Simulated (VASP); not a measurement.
# CdH2 (Fm-3m) in VASP: a series of runs, part 2 of 2

VASP 6.6.1. Earlier steps stand in the parts before.

## (3) Single point, PBE

INCAR reads:

```
  PREC = Accurate
  ENCUT = 500
  EDIFF = 1E-6
  ISMEAR = -1
  SIGMA = 0.02
  LREAL = False
  LASPH = True
  NELM = 120
  ALGO = Normal
  ISIF = 2
  LWAVE = False
  LCHARG = False
  GGA = PE
  NBANDS = 14
  GGA_COMPAT = False
```

KPOINTS reads:

```
Automatic mesh
0
Gamma
  8 8 8
```

POSCAR reads:

```
CdH2
1.0
    0.0000000000      2.5271675593      2.5271675593
    2.5271675593      0.0000000000      2.5271675593
    2.5271675593      2.5271675593      0.0000000000
Cd H
1 2
Direct
    0.0000000000      0.0000000000      0.0000000000
    0.2500000000      0.2500000000      0.2500000000
    0.7500000000      0.7500000000      0.7500000000
```

Potentials or basis: VASP PAW PBE potentials, release 64 (Cd, H).

The run is started by

```
$ cat potpaw_PBE.64/Cd/POTCAR potpaw_PBE.64/H/POTCAR > POTCAR
$ mpirun -np 1 vasp_std > vasp.out
```

OUTCAR:

```text
PREC = Accurate
   ENCUT = 500
   EDIFF = 1E-6
   ISMEAR = -1
   LREAL = False
   LASPH = True
   NELM = 120
   ISIF = 2
   GGA = PE

 ion  position               nearest neighbor table
   1  0.000  0.000  0.000-   3 2.19   3 2.19   2 2.19   2 2.19   3 2.19   2 2.19   3 2.19   2 2.19

   2  0.250  0.250  0.250-   1 2.19   1 2.19   1 2.19   1 2.19
   3  0.750  0.750  0.750-   1 2.19   1 2.19   1 2.19   1 2.19

  LATTYP: Found a face centered cubic cell.
 ALAT       =     5.0543351186

  Lattice vectors:

 A1 = (   0.0000000000,   2.5271675593,   2.5271675593)
 A2 = (   2.5271675593,   0.0000000000,   2.5271675593)
 A3 = (   2.5271675593,   2.5271675593,   0.0000000000)

Analysis of symmetry for initial positions (statically):
=====================================================================
 Subroutine PRICEL returns:
 Original cell was already a primitive cell.

 Routine SETGRP: Setting up the symmetry group for a
 face centered cubic supercell.

 Subroutine GETGRP returns: Found 48 space group operations
 (whereof 48 operations were pure point group operations)
 out of a pool of 48 trial point group operations.

The static configuration has the point symmetry O_h .

Analysis of symmetry for dynamics (positions and initial velocities):
=====================================================================
 Subroutine PRICEL returns:
 Original cell was already a primitive cell.

 Routine SETGRP: Setting up the symmetry group for a
 face centered cubic supercell.

 Subroutine GETGRP returns: Found 48 space group operations
 (whereof 48 operations were pure point group operations)
 out of a pool of 48 trial point group operations.

The dynamic configuration has the point symmetry O_h .

 Subroutine INISYM returns: Found 48 space group operations
 (whereof 48 operations are pure point group operations),
 and found     1 'primitive' translations

----------------------------------------------------------------------------------------

                                     Primitive cell

  volume of cell :      32.2799

  direct lattice vectors                    reciprocal lattice vectors
     0.000000000  2.527167559  2.527167559    -0.197849960  0.197849960  0.197849960
     2.527167559  0.000000000  2.527167559     0.197849960 -0.197849960  0.197849960
     2.527167559  2.527167559  0.000000000     0.197849960  0.197849960 -0.197849960

  length of vectors
     3.573954637  3.573954637  3.573954637     0.342686183  0.342686183  0.342686183

  position of ions in fractional coordinates (direct lattice)
     0.000000000  0.000000000  0.000000000
     0.250000000  0.250000000  0.250000000
     0.750000000  0.750000000  0.750000000

  ion indices of the primitive-cell ions
   primitive index   ion index
                 1           1
                 2           2
                 3           3

----------------------------------------------------------------------------------------

 KPOINTS: Automatic mesh

Automatic generation of k-mesh.
 Grid dimensions read from file:
 generate k-points for:    8    8    8

 Generating k-lattice:

  Cartesian coordinates                     Fractional coordinates (reciprocal lattice)
    -0.024731245  0.024731245  0.024731245     0.125000000  0.000000000  0.000000000
     0.024731245 -0.024731245  0.024731245     0.000000000  0.125000000  0.000000000
[... 44 lines left out ...]
   dimension x,y,z NGXF=    56 NGYF=   56 NGZF=   56
   ions per type =               1   2
   NGX,Y,Z   is equivalent  to a cutoff of  13.02, 13.02, 13.02 a.u.
   NGXF,Y,Z  is equivalent  to a cutoff of  26.05, 26.05, 26.05 a.u.
 SYSTEM =  unknown system
   PREC   = accura    normal or accurate (medium, high low for compatibility)
   ISTART =      0    job   : 0-new  1-cont  2-samecut
   ICHARG =      2    charge: 1-file 2-atom 10-const
   ISPIN  =      1    spin polarized calculation?
   LNONCOLLINEAR =      F non collinear calculations
   LSORBIT =      F    spin-orbit coupling
   LASPH  =      T    aspherical Exc in radial PAW
   ENCUT  =  500.0 eV  36.75 Ry    6.06 a.u.   6.52  6.52  6.52*2*pi/ulx,y,z
   NELM   =    120;   NELMIN=  2; NELMDL= -5     # of ELM steps
   EDIFF  = 0.1E-05   stopping-criterion for ELM
   LREAL  =      F    real-space projection
   EDIFFG = 0.1E-04   stopping-criterion for IOM
   NSW    =      0    number of steps for IOM
   IBRION =     -1    ionic relax: 0-MD 1-quasi-New 2-CG
   NFREE  =      0    steps in history (QN), initial steepest desc. (CG)
   ISIF   =      2    stress and relaxation
   ISYM   =      2    0-nonsym 1-usesym 2-fastsym
   POTIM  = 0.5000    time-step for ionic-motion
   TEBEG  =    0.0;   TEEND  =   0.0 temperature during run
   PSTRESS=    0.0 pullay stress
   NELECT =      14.0000    total number of electrons
   NUPDOWN=      -1.0000    fix difference up-down
   EMIN   =  10.00;   EMAX   =-10.00  energy-range for DOS
   EFERMI =   0.00;   METHOD = LEGACY
   ISMEAR =    -1;   SIGMA  =   0.02  broadening in eV -4-tet -1-fermi 0-gaus
   EFERMI_NEDOS =   21; number of points for ismear=-14 and -15
   IALGO  =     38    algorithm
   IMIX   =      4    mixing-type and parameters
     AMIX     =   0.40;   BMIX     =  1.00
     AMIX_MAG =   1.60;   BMIX_MAG =  1.00
  volume/ion in A,a.u.               =      10.76        72.61
  Fermi-wavevector in a.u.,A,eV,Ry     =   1.239196  2.341742 20.893211  1.535608
  Thomas-Fermi vector in A             =   2.373690
   LORBIT       =      0    0 simple, 1 ext, 2 COOP (PROOUT), +10 PAW based schemes
   GGA     = PE    functional components
   LHFCALC =     F    Hartree Fock is set to
   AEXX    =    0.0000 exact exchange contribution
   IVDW    =     0    specifies the selected vdW correction
   LEPSILON=     F    determine dielectric tensor
   LRPA    =     F    only Hartree local field effects (RPA)
 non-spin polarized calculation
  energy-cutoff  :      500.00
  volume of cell :       32.28
 maximum number of plane-waves:       869
 NGX is ok and might be reduce to    28

 number of electron      13.9999998 magnetization

 Free energy of the ion-electron system (eV)
  ---------------------------------------------------
  ext. energy  EPLUGINS =         0.00000000
  ---------------------------------------------------
  free energy    TOTEN  =        -5.80518414 eV

  energy without entropy =       -5.80260684  energy(sigma->0) =       -5.80389549

 E-fermi :   1.5444     XC(G=0): -10.0600

 val. band max:        1.5429987316   @ k =   0.5000   0.3750   0.0000
 cond. band min:       1.5901631633   @ k =  -0.1250   0.1250   0.0000
 fundamental gap:      0.0471644317
 Fermi energy:         1.5443995192

 k-point     1 :       0.0000    0.0000    0.0000
  band No.  band energies     occupation
      1      -8.0610      2.00000
      2      -7.1554      2.00000
      3      -7.1554      2.00000
      4      -7.1554      2.00000
      5      -6.8870      2.00000
      6      -6.8870      2.00000
      7       1.8885      0.00000
      8      12.1541      0.00000
      9      12.1610      0.00000
     10      12.1610      0.00000
     11      12.1610      0.00000
     12      13.8094      0.00000
     13      13.8094      0.00000
     14      13.8094      0.00000
[... 377 lines left out ...]
      1      -7.6676      2.00000
      2      -7.2662      2.00000
      3      -7.0039      2.00000
      4      -6.9674      2.00000
      5      -6.7495      2.00000
      6      -2.6521      2.00000
      7      -2.4173      2.00000
      8       3.7024      0.00000
      9       5.7564      0.00000
     10       9.5481      0.00000
     11      10.5832      0.00000
     12      16.2570      0.00000
     13      16.5428      0.00000
     14      18.3034      0.00000

 [... further k-points ...]

------------------------ aborting loop because EDIFF is reached ----------------------------------------

  FORCE on cell =-STRESS in cart. coord.  units (eV):
  Direction    XX          YY          ZZ          XY          YZ          ZX
  --------------------------------------------------------------------------------------
  -------------------------------------------------------------------------------------
  Total        0.3977823      0.3977823      0.3977823      0.0000000      0.0000000      0.0000000
  in kB       19.7434896     19.7434896     19.7434896      0.0000000      0.0000000      0.0000000
  external PRESSURE =      19.7434896 kB  Pullay stress =       0.0000000 kB

 VOLUME and BASIS-vectors are now :
 -----------------------------------------------------------------------------
  energy-cutoff  :      500.00
  volume of cell :       32.28
      direct lattice vectors                 reciprocal lattice vectors
     0.000000000  2.527167559  2.527167559    -0.197849960  0.197849960  0.197849960
     2.527167559  0.000000000  2.527167559     0.197849960 -0.197849960  0.197849960
     2.527167559  2.527167559  0.000000000     0.197849960  0.197849960 -0.197849960

 POSITION                                       TOTAL-FORCE (eV/Angst)
 -----------------------------------------------------------------------------------
      0.00000      0.00000      0.00000         0.000000      0.000000     -0.000000
      1.26358      1.26358      1.26358        -0.000000     -0.000000     -0.000000
      3.79075      3.79075      3.79075         0.000000      0.000000      0.000000
 -----------------------------------------------------------------------------------
    total drift:                               -0.000000     -0.000000      0.000000

  FREE ENERGIE OF THE ION-ELECTRON SYSTEM (eV)
  ---------------------------------------------------
  free  energy   TOTEN  =        -5.8051841425 eV

  energy  without entropy=       -5.8026068412  energy(sigma->0) =       -5.80389549
```

Run time: 8.4 s. Hardware: 1 thread of Intel Xeon 8481C, shared host; peak memory 0.16 GiB.

Results:

- Free energy: -5.8052 eV
- Pressure: 2.0 GPa
- Band gap on the k mesh: zero (bands 7 and 8 overlap by 0.92 eV)

Levels at points of the mesh, in eV from the Fermi level:
```
           k point  band 5  band 6  band 7  band 8  band 9  band 10
(0.00, 0.00, 0.00)   -8.43   -8.43    0.34   10.61   10.62    10.62
(0.50, 0.00, 0.00)   -8.28   -5.11   -4.35    5.53    6.09     8.04
(0.50, 0.50, 0.00)   -8.25   -5.28   -0.73    0.14    4.17     4.17
```

Caveat: the structure was generated, so it needn't be the stable form of CdH2.

The gap in the log of VASP goes by the Fermi energy; the results here count the filled bands.